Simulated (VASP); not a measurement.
# Ag (P1) in VASP: single point with PBEsol

Aim: the single point of Ag with PBEsol.

All numbers are computed with VASP 6.6.1; they aren't measurements. Logs are shortened: lines on timing, memory, paths and dates and some standing lists are left out, and cuts for length are marked.

## (1) The cell of the first run

The typed cell holds 7 atoms: a = 5.778 Å, b = 5.778 Å, c = 5.778 Å, α = 60.00°, β = 60.00°, γ = 60.00°.

## (2) Single point, PBEsol

INCAR reads:

```
SYSTEM = Ag
PREC = Accurate ; ENCUT = 400
EDIFF = 1E-6 ; ISMEAR = -1
SIGMA = 0.1 ; LREAL = .False.
LASPH = .True. ; NELM = 120
ALGO = Normal ; ISIF = 2
LWAVE = .False. ; LCHARG = .False.
GGA = PS ; NBANDS = 48
GGA_COMPAT = .False.
```

KPOINTS reads:

```
Automatic mesh
0
Gamma
  2 2 2
  0 0 0
```

POSCAR reads:

```
Ag
1.0
    0.0000000000      4.0855000000      4.0855000000
    4.0855000000      0.0000000000      4.0855000000
    4.0855000000      4.0855000000      0.0000000000
Ag
7
Direct
   -0.0486038429      0.0486784971      0.2505597846
    0.0416459430      0.5921401297     -0.0667980663
    0.0073131808      0.4886217109      0.5018702729
    0.5115985803     -0.0074813364     -0.0023835516
    0.4077844817     -0.0415935626      0.5669821319
    0.5404299351      0.4594143924      0.0103396157
    0.5398315996      0.4602202913      0.4894299351
```

Potentials or basis: VASP PAW PBE potentials, release 64 (Ag).

Started as:

```bash
cat potpaw_PBE.64/Ag/POTCAR > POTCAR
mpirun -np 1 vasp_std > vasp.out
```

OUTCAR:

```text
SYSTEM = Ag
   PREC = Accurate
   ENCUT = 400
   EDIFF = 1E-6
   ISMEAR = -1
   LREAL = .False.
   LASPH = .True.
   NELM = 120
   ISIF = 2
   GGA = PS

 ion  position               nearest neighbor table
   1  0.951  0.049  0.251-   3 2.72   4 2.72   7 2.75   6 2.75   2 2.90   5 2.90
   2  0.042  0.592  0.933-   4 2.74   7 2.80   6 2.80   1 2.90   3 2.95   3 2.95   5 2.99   7 3.12
                             6 3.12   4 3.13
   3  0.007  0.489  0.502-   1 2.72   5 2.74   6 2.82   7 2.82   2 2.95   2 2.95   7 2.96   6 2.97
                             5 3.13
   4  0.512  0.993  0.998-   1 2.72   2 2.74   6 2.82   7 2.82   5 2.95   5 2.95   7 2.96   6 2.97
                             2 3.13
   5  0.408  0.958  0.567-   3 2.74   7 2.80   6 2.80   1 2.90   4 2.95   4 2.95   2 2.99   6 3.12
                             7 3.12   3 3.13
   6  0.540  0.459  0.010-   1 2.75   7 2.77   2 2.80   5 2.80   4 2.82   3 2.82   4 2.97   3 2.97
                             7 3.01   5 3.12   2 3.12
   7  0.540  0.460  0.489-   1 2.75   6 2.77   5 2.80   2 2.80   3 2.82   4 2.82   4 2.96   3 2.96
                             6 3.01   2 3.12   5 3.12

  LATTYP: Found a face centered cubic cell.
 ALAT       =     8.1710000000

  Lattice vectors:

 A1 = (   0.0000000000,   4.0855000000,   4.0855000000)
 A2 = (   4.0855000000,   0.0000000000,   4.0855000000)
 A3 = (   4.0855000000,   4.0855000000,   0.0000000000)

Analysis of symmetry for initial positions (statically):
=====================================================================
 Subroutine PRICEL returns:
 Original cell was already a primitive cell.

 Routine SETGRP: Setting up the symmetry group for a
 face centered cubic supercell.

 Subroutine GETGRP returns: Found  1 space group operations
 (whereof  1 operations were pure point group operations)
 out of a pool of 48 trial point group operations.

The static configuration has the point symmetry C_1 .

Analysis of symmetry for dynamics (positions and initial velocities):
=====================================================================
 Subroutine PRICEL returns:
 Original cell was already a primitive cell.

 Routine SETGRP: Setting up the symmetry group for a
 face centered cubic supercell.

 Subroutine GETGRP returns: Found  1 space group operations
 (whereof  1 operations were pure point group operations)
 out of a pool of 48 trial point group operations.

The dynamic configuration has the point symmetry C_1 .

 Subroutine INISYM returns: Found  1 space group operations
 (whereof  1 operations are pure point group operations),
 and found     1 'primitive' translations

----------------------------------------------------------------------------------------

                                     Primitive cell

  volume of cell :     136.3847

  direct lattice vectors                    reciprocal lattice vectors
     0.000000000  4.085500000  4.085500000    -0.122384041  0.122384041  0.122384041
     4.085500000  0.000000000  4.085500000     0.122384041 -0.122384041  0.122384041
     4.085500000  4.085500000  0.000000000     0.122384041  0.122384041 -0.122384041

  length of vectors
     5.777769509  5.777769509  5.777769509     0.211975377  0.211975377  0.211975377

  position of ions in fractional coordinates (direct lattice)
     0.951396157  0.048678497  0.250559785
     0.041645943  0.592140130  0.933201934
     0.007313181  0.488621711  0.501870273
     0.511598580  0.992518664  0.997616448
     0.407784482  0.958406437  0.566982132
     0.540429935  0.459414392  0.010339616
     0.539831600  0.460220291  0.489429935

  ion indices of the primitive-cell ions
   primitive index   ion index
                 1           1
                 2           2
                 3           3
                 4           4
                 5           5
                 6           6
                 7           7

----------------------------------------------------------------------------------------

 KPOINTS: Automatic mesh

Automatic generation of k-mesh.
 Grid dimensions read from file:
 generate k-points for:    2    2    2

 Generating k-lattice:

  Cartesian coordinates                     Fractional coordinates (reciprocal lattice)
    -0.061192021  0.061192021  0.061192021     0.500000000  0.000000000  0.000000000
     0.061192021 -0.061192021  0.061192021     0.000000000  0.500000000  0.000000000
     0.061192021  0.061192021 -0.061192021     0.000000000  0.000000000  0.500000000

  Length of vectors
     0.105987689  0.105987689  0.105987689

  Shift w.r.t. Gamma in fractional coordinates (k-lattice)
     0.000000000  0.000000000  0.000000000

 Subroutine IBZKPT returns following result:
 ===========================================

 Found      8 irreducible k-points:

 Following reciprocal coordinates:
            Coordinates               Weight
  0.000000  0.000000  0.000000      1.000000
  0.500000  0.000000  0.000000      1.000000
  0.000000  0.500000  0.000000      1.000000
  0.000000  0.000000  0.500000      1.000000
  0.500000  0.500000  0.500000      1.000000
  0.500000  0.500000  0.000000      1.000000
  0.000000  0.500000  0.500000      1.000000
  0.500000  0.000000  0.500000      1.000000
   k-points           NKPTS =      8   k-points in BZ     NKDIM =      8   number of bands    NBANDS=     48
   number of dos      NEDOS =    301   number of ions     NIONS =      7
   total plane-waves  NPLWV =  64000
   dimension x,y,z NGX =    40 NGY =   40 NGZ =   40
   dimension x,y,z NGXF=    80 NGYF=   80 NGZF=   80
   ions per type =               7
   NGX,Y,Z   is equivalent  to a cutoff of  11.51, 11.51, 11.51 a.u.
   NGXF,Y,Z  is equivalent  to a cutoff of  23.02, 23.02, 23.02 a.u.
 SYSTEM =  Ag
   PREC   = accura    normal or accurate (medium, high low for compatibility)
   ISTART =      0    job   : 0-new  1-cont  2-samecut
   ICHARG =      2    charge: 1-file 2-atom 10-const
   ISPIN  =      1    spin polarized calculation?
   LNONCOLLINEAR =      F non collinear calculations
   LSORBIT =      F    spin-orbit coupling
   LASPH  =      T    aspherical Exc in radial PAW
   ENCUT  =  400.0 eV  29.40 Ry    5.42 a.u.   9.42  9.42  9.42*2*pi/ulx,y,z
   NELM   =    120;   NELMIN=  2; NELMDL= -5     # of ELM steps
   EDIFF  = 0.1E-05   stopping-criterion for ELM
   LREAL  =      F    real-space projection
   EDIFFG = 0.1E-04   stopping-criterion for IOM
   NSW    =      0    number of steps for IOM
   IBRION =     -1    ionic relax: 0-MD 1-quasi-New 2-CG
   NFREE  =      0    steps in history (QN), initial steepest desc. (CG)
   ISIF   =      2    stress and relaxation
   ISYM   =      2    0-nonsym 1-usesym 2-fastsym
   POTIM  = 0.5000    time-step for ionic-motion
   TEBEG  =    0.0;   TEEND  =   0.0 temperature during run
   PSTRESS=    0.0 pullay stress
   NELECT =      77.0000    total number of electrons
   NUPDOWN=      -1.0000    fix difference up-down
   EMIN   =  10.00;   EMAX   =-10.00  energy-range for DOS
   EFERMI =   0.00;   METHOD = LEGACY
   ISMEAR =    -1;   SIGMA  =   0.10  broadening in eV -4-tet -1-fermi 0-gaus
   EFERMI_NEDOS =   21; number of points for ismear=-14 and -15
   IALGO  =     38    algorithm
   IMIX   =      4    mixing-type and parameters
     AMIX     =   0.40;   BMIX     =  1.00
     AMIX_MAG =   1.60;   BMIX_MAG =  1.00
  volume/ion in A,a.u.               =      19.48       131.48
  Fermi-wavevector in a.u.,A,eV,Ry     =   1.353058  2.556910 24.909096  1.830767
  Thomas-Fermi vector in A             =   2.480345
   LORBIT       =      0    0 simple, 1 ext, 2 COOP (PROOUT), +10 PAW based schemes
   GGA     = PS    functional components
   LHFCALC =     F    Hartree Fock is set to
   AEXX    =    0.0000 exact exchange contribution
   IVDW    =     0    specifies the selected vdW correction
   LEPSILON=     F    determine dielectric tensor
   LRPA    =     F    only Hartree local field effects (RPA)
 non-spin polarized calculation
  energy-cutoff  :      400.00
  volume of cell :      136.38
 maximum number of plane-waves:      2488
 NGX is ok and might be reduce to    40

 number of electron      77.0000006 magnetization

 Free energy of the ion-electron system (eV)
  ---------------------------------------------------
  ext. energy  EPLUGINS =         0.00000000
  ---------------------------------------------------
  free energy    TOTEN  =       -20.64050061 eV

  energy without entropy =      -20.56457665  energy(sigma->0) =      -20.60253863

 E-fermi :   6.8081     XC(G=0): -11.5641

 val. band max:        6.7625735404   @ k =   0.0000   0.0000   0.0000
 cond. band min:       6.9091325306   @ k =   0.0000   0.5000   0.0000
 fundamental gap:      0.1465589901
 Fermi energy:         6.8081149526

 k-point     1 :       0.0000    0.0000    0.0000
  band No.  band energies     occupation
      1      -0.5606      2.00000
      2       0.5262      2.00000
      3       0.6215      2.00000
      4       0.7722      2.00000
      5       0.9027      2.00000
      6       0.9272      2.00000
[... 40 lines left out ...]
     47      10.2783      0.00000
     48      12.2702      0.00000

 k-point     2 :       0.5000    0.0000    0.0000
  band No.  band energies     occupation
      1       0.3635      2.00000
      2       0.6628      2.00000
      3       0.8920      2.00000
      4       1.0065      2.00000
      5       1.1286      2.00000
      6       1.2826      2.00000
[... 40 lines left out ...]
     47      13.7445      0.00000
     48      14.2463      0.00000

 k-point     3 :       0.0000    0.5000    0.0000
  band No.  band energies     occupation
      1       0.3633      2.00000
      2       0.6629      2.00000
      3       0.8919      2.00000
      4       1.0060      2.00000
      5       1.1285      2.00000
      6       1.2828      2.00000
[... 40 lines left out ...]
     47      13.7444      0.00000
     48      14.2526      0.00000

 k-point     4 :       0.0000    0.0000    0.5000
  band No.  band energies     occupation
      1       0.6569      2.00000
      2       0.7007      2.00000
      3       1.0533      2.00000
      4       1.0796      2.00000
      5       1.1495      2.00000
      6       1.3426      2.00000
[... 40 lines left out ...]
     47      13.1909      0.00000
     48      13.4234      0.00000

 k-point     5 :       0.5000    0.5000    0.5000
  band No.  band energies     occupation
      1       0.6568      2.00000
      2       0.7007      2.00000
      3       1.0527      2.00000
      4       1.0792      2.00000
      5       1.1494      2.00000
      6       1.3423      2.00000
[... 40 lines left out ...]
     47      13.1928      0.00000
     48      13.4220      0.00000

 k-point     6 :       0.5000    0.5000    0.0000
  band No.  band energies     occupation
      1       0.6447      2.00000
      2       0.9356      2.00000
      3       1.0774      2.00000
      4       1.1981      2.00000
      5       1.2298      2.00000
      6       1.3302      2.00000
[... 40 lines left out ...]
     47      14.3855      0.00000
     48      14.5573      0.00000

 k-point     7 :       0.0000    0.5000    0.5000
  band No.  band energies     occupation
      1       0.8171      2.00000
      2       0.9947      2.00000
      3       1.1370      2.00000
      4       1.1765      2.00000
      5       1.2469      2.00000
      6       1.2605      2.00000
[... 40 lines left out ...]
     47      13.8800      0.00000
     48      14.3535      0.00000

 k-point     8 :       0.5000    0.0000    0.5000
  band No.  band energies     occupation
      1       0.8152      2.00000
      2       0.9960      2.00000
      3       1.1381      2.00000
      4       1.1769      2.00000
      5       1.2479      2.00000
      6       1.2605      2.00000
[... 40 lines left out ...]
     47      13.8819      0.00000
     48      14.3494      0.00000

------------------------ aborting loop because EDIFF is reached ----------------------------------------

  FORCE on cell =-STRESS in cart. coord.  units (eV):
  Direction    XX          YY          ZZ          XY          YZ          ZX
  --------------------------------------------------------------------------------------
  -------------------------------------------------------------------------------------
  Total       -3.5533263     -3.5744108     -4.8858839     -1.0722327      0.0020380      0.0017593
  in kB      -41.7426514    -41.9903416    -57.3968539    -12.5960386      0.0239419      0.0206670
  external PRESSURE =     -47.0432823 kB  Pullay stress =       0.0000000 kB

 VOLUME and BASIS-vectors are now :
 -----------------------------------------------------------------------------
  energy-cutoff  :      400.00
  volume of cell :      136.38
      direct lattice vectors                 reciprocal lattice vectors
     0.000000000  4.085500000  4.085500000    -0.122384041  0.122384041  0.122384041
     4.085500000  0.000000000  4.085500000     0.122384041 -0.122384041  0.122384041
     4.085500000  4.085500000  0.000000000     0.122384041  0.122384041 -0.122384041

 POSITION                                       TOTAL-FORCE (eV/Angst)
 -----------------------------------------------------------------------------------
      1.22254      4.91059      4.08580         0.000144      0.003550      0.000345
      6.23179      3.98274      2.58933        -0.001475     -0.000760     -0.001314
      4.04665      2.08027      2.02614        -0.001612      0.000934      0.001184
      8.13070      6.16590      6.14507         0.000755     -0.000930     -0.002313
      6.23197      3.98241      5.58157        -0.001207     -0.001380      0.001607
      1.91918      2.25017      4.08486        -0.000658     -0.003058      0.000737
      3.87980      4.20505      4.08571         0.004052      0.001644     -0.000245
 -----------------------------------------------------------------------------------
    total drift:                                0.000153     -0.000207     -0.000004

  FREE ENERGIE OF THE ION-ELECTRON SYSTEM (eV)
  ---------------------------------------------------
  free  energy   TOTEN  =       -20.6405006057 eV

  energy  without entropy=      -20.5645766478  energy(sigma->0) =      -20.60253863
```

It took 58 s on 1 thread of Intel Xeon 8481C, shared host; peak memory 0.23 GiB.

Results:

```yaml
Free_energy: -20.6405 eV
Pressure: -4.7 GPa
Largest_force: 0.004 eV/Å
Band_gap_on_the_k_mesh: zero (an odd number of electrons rules out a gap without spin polarisation)
```

Forces in eV/Å, atoms in the order of the input:
```
Ag   0.000  0.004  0.000
Ag  -0.001 -0.001 -0.001
Ag  -0.002  0.001  0.001
Ag   0.001 -0.001 -0.002
Ag  -0.001 -0.001  0.002
Ag  -0.001 -0.003  0.001
Ag   0.004  0.002  0.000
```

Levels at points of the mesh, in eV from the Fermi level:
| k point | band 34 | band 35 | band 36 | band 37 | band 38 | band 39 | band 40 | band 41 |
| --- | --- | --- | --- | --- | --- | --- | --- | --- |
| (0.00, 0.00, 0.00) | -3.02 | -2.96 | -2.91 | -0.05 | 0.45 | 0.69 | 0.93 | 2.43 |
| (0.50, 0.00, 0.00) | -3.12 | -3.02 | -3.00 | -2.94 | 0.10 | 0.62 | 0.78 | 1.79 |
| (0.00, 0.50, 0.00) | -3.12 | -3.02 | -3.00 | -2.94 | 0.10 | 0.62 | 0.78 | 1.79 |
| (0.00, 0.00, 0.50) | -3.29 | -3.29 | -2.97 | -2.88 | 0.35 | 0.66 | 1.20 | 1.41 |
| (0.50, 0.50, 0.50) | -3.29 | -3.29 | -2.97 | -2.88 | 0.35 | 0.66 | 1.20 | 1.41 |
| (0.50, 0.50, 0.00) | -3.19 | -3.11 | -3.10 | -2.87 | -0.88 | -0.77 | -0.51 | -0.17 |
| (0.00, 0.50, 0.50) | -3.39 | -3.28 | -2.92 | -2.89 | -0.96 | -0.52 | -0.45 | -0.43 |
| (0.50, 0.00, 0.50) | -3.39 | -3.28 | -2.91 | -2.89 | -0.97 | -0.52 | -0.45 | -0.43 |

Caveat: the k points lie up to 0.67 Å⁻¹ apart, too coarse for converged energies and pressures of a metal; the PAW data sets were made with another functional, which shifts forces and pressure a little.

The gap in the log of VASP goes by the Fermi energy; the results here count the filled bands.